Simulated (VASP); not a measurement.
# AgI (F-43m) in VASP: further runs

AgI is run at these levels: r2SCAN; tasks: relaxation of cell and atoms.

Program: VASP 6.6.1. These are calculated values, not measurements. Logs are shortened: lines on timing, memory, paths and dates and some standing lists are left out, and cuts for length are marked.

### Step 1. The cell of the first run

It takes space group F-43m (No. 216, cubic). Conventional cell: a = 6.577 Å, b = 6.577 Å, c = 6.577 Å, α = 90.00°, β = 90.00°, γ = 90.00°. Ag (site symmetry -43m) has 4 I at 2.85 Å within 3.8 Å. I (site symmetry -43m) has 4 Ag at 2.85 Å within 3.8 Å.

### Step 2. Relaxation of cell and atoms, r2SCAN, target pressure 7 GPa, at which the enthalpy is minimised

Contents of POSCAR:

```
AgI
1.0
    0.0000000000      3.2886554208      3.2886554208
    3.2886554208      0.0000000000      3.2886554208
    3.2886554208      3.2886554208      0.0000000000
Ag I
1 1
Direct
    0.0000000000      0.0000000000      0.0000000000
    0.7500000000      0.7500000000      0.7500000000
```

Contents of INCAR.step1:

```
ALGO = Normal
EDIFF = 1E-5
EDIFFG = -0.005
ENCUT = 550
GGA = PE
GGA_COMPAT = False
IBRION = 2
ISIF = 3
ISMEAR = 0
LASPH = True
LCHARG = False
LREAL = False
LWAVE = True
NELM = 120
NELMIN = 4
NSW = 100
PREC = Accurate
SIGMA = 0.01
```

Contents of INCAR.step2:

```
ALGO = Normal
EDIFF = 1E-7
EDIFFG = -0.002
ENCUT = 550
GGA_COMPAT = False
IBRION = 2
ISIF = 3
ISMEAR = 0
ISTART = 1
LASPH = True
LCHARG = False
LMIXTAU = True
LREAL = False
LWAVE = False
METAGGA = R2SCAN
NELM = 120
NELMIN = 4
NSW = 100
PREC = Accurate
PSTRESS = 70.0
SIGMA = 0.01
```

Contents of KPOINTS:

```
k-points
0
Gamma
  8 8 8
```

Potentials or basis: VASP PAW PBE potentials, release 64 (Ag, I).

Run with:

```console
$ cat potpaw_PBE.64/Ag/POTCAR potpaw_PBE.64/I/POTCAR > POTCAR
$ cp INCAR.step1 INCAR
$ mpirun -np 1 vasp_std > vasp.out
$ cp INCAR.step2 INCAR
$ mpirun -np 1 vasp_std > vasp.out
```

OUTCAR:

```text
EDIFF = 1E-7
   EDIFFG = -0.002
   ENCUT = 550
   IBRION = 2
   ISIF = 3
   ISMEAR = 0
   ISTART = 1
   LASPH = True
   LREAL = False
   METAGGA = R2SCAN
   NELM = 120
   NELMIN = 4
   NSW = 100
   PREC = Accurate
   PSTRESS = 70.0

 ion  position               nearest neighbor table
   1  0.000  0.000  0.000-   2 2.85   2 2.85   2 2.85   2 2.85
   2  0.750  0.750  0.750-   1 2.85   1 2.85   1 2.85   1 2.85

  LATTYP: Found a face centered cubic cell.
 ALAT       =     6.5773108416

  Lattice vectors:

 A1 = (   0.0000000000,   3.2886554208,   3.2886554208)
 A2 = (   3.2886554208,   0.0000000000,   3.2886554208)
 A3 = (   3.2886554208,   3.2886554208,   0.0000000000)

Analysis of symmetry for initial positions (statically):
=====================================================================
 Subroutine PRICEL returns:
 Original cell was already a primitive cell.

 Routine SETGRP: Setting up the symmetry group for a
 face centered cubic supercell.

 Subroutine GETGRP returns: Found 24 space group operations
 (whereof 24 operations were pure point group operations)
 out of a pool of 48 trial point group operations.

The static configuration has the point symmetry T_d .

Analysis of symmetry for dynamics (positions and initial velocities):
=====================================================================
 Subroutine PRICEL returns:
 Original cell was already a primitive cell.

 Routine SETGRP: Setting up the symmetry group for a
 face centered cubic supercell.

 Subroutine GETGRP returns: Found 24 space group operations
 (whereof 24 operations were pure point group operations)
 out of a pool of 48 trial point group operations.

The dynamic configuration has the point symmetry T_d .

 Subroutine INISYM returns: Found 24 space group operations
 (whereof 24 operations are pure point group operations),
 and found     1 'primitive' translations

----------------------------------------------------------------------------------------

                                     Primitive cell

  volume of cell :      71.1353

  direct lattice vectors                    reciprocal lattice vectors
     0.000000000  3.288655421  3.288655421    -0.152037820  0.152037820  0.152037820
     3.288655421  0.000000000  3.288655421     0.152037820 -0.152037820  0.152037820
     3.288655421  3.288655421  0.000000000     0.152037820  0.152037820 -0.152037820

  length of vectors
     4.650861098  4.650861098  4.650861098     0.263337228  0.263337228  0.263337228

  position of ions in fractional coordinates (direct lattice)
     0.000000000  0.000000000  0.000000000
     0.750000000  0.750000000  0.750000000

  ion indices of the primitive-cell ions
   primitive index   ion index
                 1           1
                 2           2

----------------------------------------------------------------------------------------

 KPOINTS: k-points

Automatic generation of k-mesh.
 Grid dimensions read from file:
 generate k-points for:    8    8    8

 Generating k-lattice:

  Cartesian coordinates                     Fractional coordinates (reciprocal lattice)
    -0.019004727  0.019004727  0.019004727     0.125000000  0.000000000  0.000000000
     0.019004727 -0.019004727  0.019004727     0.000000000  0.125000000  0.000000000
     0.019004727  0.019004727 -0.019004727     0.000000000  0.000000000  0.125000000

  Length of vectors
     0.032917154  0.032917154  0.032917154

  Shift w.r.t. Gamma in fractional coordinates (k-lattice)
     0.000000000  0.000000000  0.000000000

 Subroutine IBZKPT returns following result:
 ===========================================

 Found     29 irreducible k-points:

 Following reciprocal coordinates:
            Coordinates               Weight
  0.000000  0.000000  0.000000      1.000000
  0.125000  0.000000  0.000000      8.000000
  0.250000  0.000000  0.000000      8.000000
  0.375000  0.000000  0.000000      8.000000
  0.500000  0.000000  0.000000      4.000000
  0.125000  0.125000  0.000000      6.000000
[... 16 lines left out ...]
  0.500000  0.250000  0.125000     48.000000
 -0.375000  0.250000  0.125000     24.000000
 [... further k-points ...]
   k-points           NKPTS =     29   k-points in BZ     NKDIM =     29   number of bands    NBANDS=     13
   number of dos      NEDOS =    301   number of ions     NIONS =      2
   total plane-waves  NPLWV =  46656
   dimension x,y,z NGX =    36 NGY =   36 NGZ =   36
   dimension x,y,z NGXF=    72 NGYF=   72 NGZF=   72
   ions per type =               1   1
   NGX,Y,Z   is equivalent  to a cutoff of  12.87, 12.87, 12.87 a.u.
   NGXF,Y,Z  is equivalent  to a cutoff of  25.74, 25.74, 25.74 a.u.
 SYSTEM =  unknown system
   PREC   = accura    normal or accurate (medium, high low for compatibility)
   ISTART =      1    job   : 0-new  1-cont  2-samecut
   ICHARG =      0    charge: 1-file 2-atom 10-const
   ISPIN  =      1    spin polarized calculation?
   LNONCOLLINEAR =      F non collinear calculations
   LSORBIT =      F    spin-orbit coupling
   LASPH  =      T    aspherical Exc in radial PAW
   ENCUT  =  550.0 eV  40.42 Ry    6.36 a.u.   8.89  8.89  8.89*2*pi/ulx,y,z
   NELM   =    120;   NELMIN=  4; NELMDL=  0     # of ELM steps
   EDIFF  = 0.1E-06   stopping-criterion for ELM
   LREAL  =      F    real-space projection
   EDIFFG = -.2E-02   stopping-criterion for IOM
   NSW    =    100    number of steps for IOM
   IBRION =      2    ionic relax: 0-MD 1-quasi-New 2-CG
   NFREE  =      1    steps in history (QN), initial steepest desc. (CG)
   ISIF   =      3    stress and relaxation
   ISYM   =      2    0-nonsym 1-usesym 2-fastsym
   POTIM  = 0.5000    time-step for ionic-motion
   TEBEG  =    0.0;   TEEND  =   0.0 temperature during run
   PSTRESS=   70.0 pullay stress
   NELECT =      18.0000    total number of electrons
   NUPDOWN=      -1.0000    fix difference up-down
   EMIN   =  10.00;   EMAX   =-10.00  energy-range for DOS
   EFERMI =   0.00;   METHOD = LEGACY
   ISMEAR =     0;   SIGMA  =   0.01  broadening in eV -4-tet -1-fermi 0-gaus
   EFERMI_NEDOS =   21; number of points for ismear=-14 and -15
   IALGO  =     38    algorithm
   IMIX   =      4    mixing-type and parameters
     AMIX     =   0.40;   BMIX     =  1.00
     AMIX_MAG =   1.60;   BMIX_MAG =  1.00
  volume/ion in A,a.u.               =      35.57       240.02
  Fermi-wavevector in a.u.,A,eV,Ry     =   1.035469  1.956754 14.588126  1.072197
  Thomas-Fermi vector in A             =   2.169814
   LORBIT       =      0    0 simple, 1 ext, 2 COOP (PROOUT), +10 PAW based schemes
   METAGGA = R2SCAN    functional components
   LHFCALC =     F    Hartree Fock is set to
   AEXX    =    0.0000 exact exchange contribution
   IVDW    =     0    specifies the selected vdW correction
   LEPSILON=     F    determine dielectric tensor
   LRPA    =     F    only Hartree local field effects (RPA)
 conjugate gradient relaxation of ions
 non-spin polarized calculation
 Gauss-broadening in eV      SIGMA  =   0.01
  energy-cutoff  :      550.00
  volume of cell :       71.14
 maximum number of plane-waves:      2120
   NGX = 17   NGY = 17   NGZ = 17

--------------------------------------- Ionic step        1  -------------------------------------------

 number of electron      18.0000002 magnetization

 Free energy of the ion-electron system (eV)
  ---------------------------------------------------
  ext. energy  EPLUGINS =         0.00000000
  ---------------------------------------------------
  free energy    TOTEN  =       -46.52583019 eV

  energy without entropy =      -46.52583019  energy(sigma->0) =      -46.52583019

------------------------ aborting loop because EDIFF is reached ----------------------------------------

  FORCE on cell =-STRESS in cart. coord.  units (eV):
  Direction    XX          YY          ZZ          XY          YZ          ZX
  --------------------------------------------------------------------------------------
  -------------------------------------------------------------------------------------
  Total       -0.0528971     -0.0528971     -0.0528971      0.0000000      0.0000000     -0.0000000
  in kB       -1.1913990     -1.1913990     -1.1913990      0.0000000      0.0000000     -0.0000000
  external PRESSURE =     -71.1913990 kB  Pullay stress =      70.0000000 kB
[... 23 lines left out ...]
  enthalpy is  TOTEN    =       -43.4178906092 eV   P V=        3.1079395792

--------------------------------------- Ionic step        2  -------------------------------------------

 number of electron      18.0000000 magnetization

 E-fermi :   5.4769     XC(G=0):  -9.9657

 val. band max:        5.4314154988   @ k =   0.0000   0.0000   0.0000
 cond. band min:       7.2557779627   @ k =   0.0000   0.0000   0.0000
 fundamental gap:      1.8243624639
 Fermi energy:         5.4769407323

 k-point     1 :       0.0000    0.0000    0.0000
  band No.  band energies     occupation
      1      -9.1414      2.00000
      2      -0.3771      2.00000
      3      -0.3771      2.00000
      4      -0.3771      2.00000
      5       1.2173      2.00000
      6       1.2173      2.00000
      7       5.4314      2.00000
      8       5.4314      2.00000
      9       5.4314      2.00000
     10       7.2558      0.00000
     11      11.2056      0.00000
     12      11.2056      0.00000
     13      11.2056      0.00000
[... 517 lines left out ...]
  enthalpy is  TOTEN    =       -43.6897383329 eV   P V=        2.6499903606

--------------------------------------- Ionic step        6  -------------------------------------------

 number of electron      18.0000000 magnetization

 Free energy of the ion-electron system (eV)
  ---------------------------------------------------
  ext. energy  EPLUGINS =         0.00000000
  ---------------------------------------------------
  free energy    TOTEN  =       -46.33531343 eV

  energy without entropy =      -46.33531343  energy(sigma->0) =      -46.33531343

 E-fermi :   4.4998     XC(G=0):  -9.5641

 val. band max:        4.3812437776   @ k =   0.0000   0.0000   0.0000
 cond. band min:       6.1858110574   @ k =   0.0000   0.0000   0.0000
 fundamental gap:      1.8045672798
 Fermi energy:         4.4997737542

 k-point     1 :       0.0000    0.0000    0.0000
  band No.  band energies     occupation
      1      -9.6222      2.00000
      2      -0.8126      2.00000
      3      -0.8126      2.00000
      4      -0.8126      2.00000
      5       0.6457      2.00000
      6       0.6457      2.00000
      7       4.3812      2.00000
      8       4.3812      2.00000
      9       4.3812      2.00000
     10       6.1858      0.00000
     11      10.3488      0.00000
     12      10.3488      0.00000
     13      10.3488      0.00000
[... 397 lines left out ...]
  FREE ENERGIE OF THE ION-ELECTRON SYSTEM (eV)
  ---------------------------------------------------
  free  energy   TOTEN  =       -46.3353134267 eV

  energy  without entropy=      -46.3353134267  energy(sigma->0) =      -46.33531343

  enthalpy is  TOTEN    =       -43.6897714009 eV   P V=        2.6455420258

 reached required accuracy - stopping structural energy minimisation
```

Run time: 11 min. Hardware: 1 thread of AMD EPYC 7R13 (Zen 3), shared host; peak memory 0.22 GiB.

What came out:

| Property | Result |
| --- | --- |
| Free energy | -46.3353 eV |
| Relaxed volume | 30.28 Å³/atom |
| Relaxed cell | a = 4.408 Å, b = 4.408 Å, c = 4.408 Å, α = 60.00°, β = 60.00°, γ = 60.00° |
| Space group after relaxing (to 0.1 Å) | F-43m (No. 216) |
| Energy change on relaxing (the run minimises the enthalpy) | +95.3 meV/atom |
| Ionic steps | 6 |
| Pressure after relaxing | 7.0 GPa |
| Band gap on the k mesh | 1.80 eV |

The path:
```
step  energy change (eV)  largest force (eV/Å)  pressure (GPa)  volume (Å³)
   1              0.0000                0.0000           -0.12        71.14
   2              0.4615                0.0000           12.79        56.07
   3              0.1885                0.0000            6.96        60.60
   4              0.1973                0.0000            7.17        60.40
   5              0.1861                0.0000            6.90        60.65
   6              0.1905                0.0000            7.01        60.55
```

Final structure:
```xyz
2
Lattice="0.0000 3.1167 3.1167 3.1167 0.0000 3.1167 3.1167 3.1167 0.0000" Properties=species:S:1:pos:R:3 pbc="T T T"
Ag    0.0000    0.0000    0.0000
I     4.6751    4.6751    4.6751
```

Levels at points of the mesh, in eV from the valence-band top:
| k point | band 6 | band 7 | band 8 | band 9 | band 10 | band 11 | band 12 | band 13 |
| --- | --- | --- | --- | --- | --- | --- | --- | --- |
| (0.00, 0.00, 0.00) | -3.74 | 0.00 | 0.00 | 0.00 | 1.80 | 5.97 | 5.97 | 5.97 |
| (0.50, 0.00, 0.00) | -3.70 | -3.53 | -0.94 | -0.94 | 3.11 | 6.46 | 6.46 | 7.70 |
| (0.50, 0.50, 0.00) | -3.58 | -3.14 | -2.30 | -2.30 | 3.53 | 4.07 | 9.53 | 10.77 |

Caveat: the cell is relaxed towards a set pressure, so the run minimises the enthalpy, not the energy; the PAW data sets were made with another functional, which shifts forces and pressure a little; spin-orbit coupling is left out, which moves the levels of the heavy elements.

[end of part 1 of 2]
